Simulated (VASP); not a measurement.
**Al32H (a cell with a defect): single point with PBEsol**

The system is Al32H (a cell with a defect).

```
Al H
1.0
     8.10000    0.00000    0.00000
     0.00000    8.10000    0.00000
     0.00000    0.00000    8.10000
Al H
32 1
Direct
  0.49495 0.99807 0.99746
  0.74678 0.24869 0.99948
  0.73280 0.00421 0.24391
  0.99761 0.99763 0.99907
  0.24856 0.24858 0.99964
  0.49862 0.49864 0.99892
  0.74886 0.74888 0.99896
  0.24902 0.99762 0.25060
  0.49496 0.25076 0.25010
  0.74744 0.49924 0.24926
  0.49927 0.99891 0.50066
  0.74889 0.24920 0.49930
  0.74746 0.99891 0.74893
  0.99806 0.49498 0.99748
  0.24867 0.74679 0.99948
  0.99759 0.24906 0.25060
  0.25073 0.49499 0.25010
  0.49920 0.74746 0.24926
  0.00427 0.00426 0.51550
  0.24872 0.24873 0.50142
  0.49805 0.49806 0.50046
  0.74567 0.74567 0.50250
  0.25082 0.99811 0.75324
  0.49866 0.24922 0.74954
  0.74773 0.49806 0.75011
  0.00418 0.73288 0.24396
  0.99890 0.49928 0.50067
  0.24918 0.74891 0.49931
  0.99810 0.25083 0.75323
  0.24921 0.49867 0.74954
  0.49805 0.74774 0.75011
  0.99890 0.74747 0.74895
  0.93520 0.93531 0.31308
```

```yaml
Program: VASP 6.6.1
Task: single point
Functional: PBEsol
Potentials_or_basis: VASP PAW PBE potentials, release 64 (Al, H)
Cutoff: 520 eV
k_mesh: 3 × 3 × 3
Occupations: gaussian, width 0.1 eV
Spin: no spin polarisation
```

```json
{"Pressure": "-1.0 GPa", "Largest force": "0.015 eV/Å", "Band gap on the k mesh": "zero (an odd number of electrons rules out a gap without spin polarisation)"}
```

Forces in eV/Å, atoms in the order of the input:
```
Al   0.004  0.003 -0.001
Al  -0.003  0.002  0.000
Al   0.006  0.002  0.006
Al  -0.001 -0.001 -0.001
Al  -0.002 -0.002  0.000
Al  -0.001 -0.001 -0.002
Al  -0.003 -0.003 -0.003
Al   0.000 -0.002  0.001
Al   0.005  0.002  0.000
Al  -0.002  0.001  0.000
Al  -0.003 -0.002  0.005
Al  -0.002 -0.002 -0.003
Al  -0.002  0.000 -0.001
Al   0.003  0.004 -0.001
Al   0.002 -0.002  0.000
Al  -0.002  0.000  0.001
Al   0.002  0.005  0.000
Al   0.000 -0.002 -0.001
Al  -0.001  0.000 -0.002
Al  -0.001 -0.001  0.003
Al  -0.001 -0.001  0.001
Al   0.003  0.003 -0.003
Al   0.002 -0.002  0.002
Al  -0.004 -0.001 -0.001
Al  -0.003 -0.001  0.000
Al   0.002  0.004  0.005
Al  -0.002 -0.003  0.005
Al  -0.002 -0.002 -0.003
Al  -0.002  0.002  0.002
Al  -0.002 -0.004 -0.001
Al  -0.001 -0.002  0.000
Al   0.000 -0.002 -0.001
H    0.010  0.009 -0.007
```

Stress tensor (GPa, compression positive):
```
-0.96 -0.17  0.17
-0.17 -0.96  0.17
 0.17  0.17 -0.96
```

Levels at points of the mesh, in eV from the Fermi level:
```tsv
k point	band 46	band 47	band 48	band 49	band 50	band 51
(0.00, 0.00, 0.00)	-0.05	0.22	0.22	0.28	0.32	0.32
```

Run time: 6.8 min on 1 thread of Intel(R) Xeon(R) Platinum 8488C (Sapphire Rapids), with other jobs on the host, peak memory 0.65 GiB.

Caveat: the PAW data sets were made with another functional, which shifts forces and pressure a little.
